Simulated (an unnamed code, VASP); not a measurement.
## Two plane-wave programs on Eu

INCAR

```
  PREC = Accurate
  ENCUT = 600
  EDIFF = 1E-6
  ISMEAR = 0
  SIGMA = 0.05
  LREAL = F
  LASPH = T
  NELM = 200
  ALGO = Normal
  ISIF = 2
  LWAVE = F
  LCHARG = F
  ISPIN = 2
  MAGMOM = 7.89
  LORBIT = 11
  LMAXMIX = 6
  GGA = PE
  NBANDS = 18
  GGA_COMPAT = F
```

File KPOINTS:

```
regular mesh
0
Gamma
  6 6 6
```

Contents of POSCAR:

```
Eu
1.0
    0.0000000000      2.7932425983      2.7932425983
    2.7932425983      0.0000000000      2.7932425983
    2.7932425983      2.7932425983      0.0000000000
Eu
1
Direct
    0.0000000000      0.0000000000      0.0000000000
```

Input for the unnamed code:

```yaml
crystal:
  lattice:
    - [0.0, 2.7932425983, 2.7932425983]
    - [2.7932425983, 0.0, 2.7932425983]
    - [2.7932425983, 2.7932425983, 0.0]
  atoms:
    - { symbol: Eu, position: [0.0, 0.0, 0.0], spin: 7.89 }
basis:
  ecutwfc: 600
  ecutrho_ratio: 5
kpoints:
  mp_grid: { grid: [6, 6, 6] }
hamiltonian:
  xc: pbe
scf:
  occupations: { method: gaussian, width: 0.05 }
output:
  forces: true
  stress: true
  eigenvalues: true
  populations: true
magnetization:
  spin_polarized: true
```

Alike in both runs: task single point; functional PBE; k mesh 6 × 6 × 6; occupations gaussian, width 0.05 eV; collinear spin.

```csv
,VASP,unnamed code
version,VASP 6.6.1,unnamed code
potentials or method,"VASP PAW PBE potentials, release 64 (Eu)","scalar-relativistic, plane waves, PAW"
plane-wave cutoff (eV),600,600
valence electrons in the cell,17,17
```

```csv
,VASP,unnamed code,unnamed code less VASP
gap on the k mesh at the Fermi level (eV),none,none,-
pressure (GPa),-0.7,-0.4,+0.24
net moment per atom (μB),7.45,7.44,-0.001
size of the moment on the site where the two differ most (μB),6.71,7.15,+0.437
```

Site moments also hang on the region over which each program counts them. A gap of «none» marks a metal or a gap that the smearing closes. The unnamed code's warnings: given moment on shells.

Neither program's run includes spin-orbit coupling.
